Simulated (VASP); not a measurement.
Wanted: the native input for a VASP 6.6.1 run.

```yaml
Task: single point
Functional: PBE
Potentials_or_basis: VASP PAW PBE potentials, release 64 (Zr_sv, Ge_d, Te)
Cutoff: 500 eV
k_mesh: 3 × 3 × 3
Occupations: gaussian, width 0.2 eV
Spin: no spin polarisation
Dipole_correction: no
Further_INCAR_settings: ALGO = Normal; EDIFF = 1e-06; NBANDS = 47
```

The structure of Zr3GeTe4 lies in POSCAR:

```
Zr3GeTe4
1.0
    5.8964155960      0.0000000000      0.0000000000
    0.0000000000      5.8964155960      0.0000000000
    0.0000000000      0.0000000000      5.8964155960
Zr Ge Te
3 1 4
Direct
    0.5000000000      0.0000000000      0.0000000000
    0.0000000000      0.5000000000      0.0000000000
    0.0000000000      0.0000000000      0.5000000000
    0.5000000000      0.5000000000      0.5000000000
    0.0000000000      0.5000000000      0.5000000000
    0.5000000000      0.0000000000      0.5000000000
    0.5000000000      0.5000000000      0.0000000000
    0.0000000000      0.0000000000      0.0000000000
```

The cell was generated, and may not be a known phase.

One way to write it, as run:

INCAR

```
  ALGO = Normal
  EDIFF = 1E-6
  ENCUT = 500
  GGA = PE
  GGA_COMPAT = F
  ISIF = 2
  ISMEAR = 0
  LASPH = T
  LCHARG = T
  LELF = T
  LREAL = F
  LVHAR = T
  LWAVE = F
  NBANDS = 47
  NELM = 120
  PREC = Accurate
  SIGMA = 0.2
```

KPOINTS

```
k-points
0
Gamma
  3 3 3
```

Potentials or basis: VASP PAW PBE potentials, release 64 (Zr_sv, Ge_d, Te).

Launch:

```bash
$ cat potpaw_PBE.64/Zr_sv/POTCAR potpaw_PBE.64/Ge_d/POTCAR potpaw_PBE.64/Te/POTCAR > POTCAR
$ mpirun -np 1 vasp_std > vasp.out
```

Results of the run:

- Pressure: 0.4 GPa
- Band gap on the k mesh: zero (bands 37 and 38 overlap by 0.60 eV)

Caveat: spin-orbit coupling is left out, which moves the levels of the heavy elements.

Run time: 2.2 min on 1 thread of Intel Xeon 8481C, with other jobs on the host, peak memory 0.34 GiB.
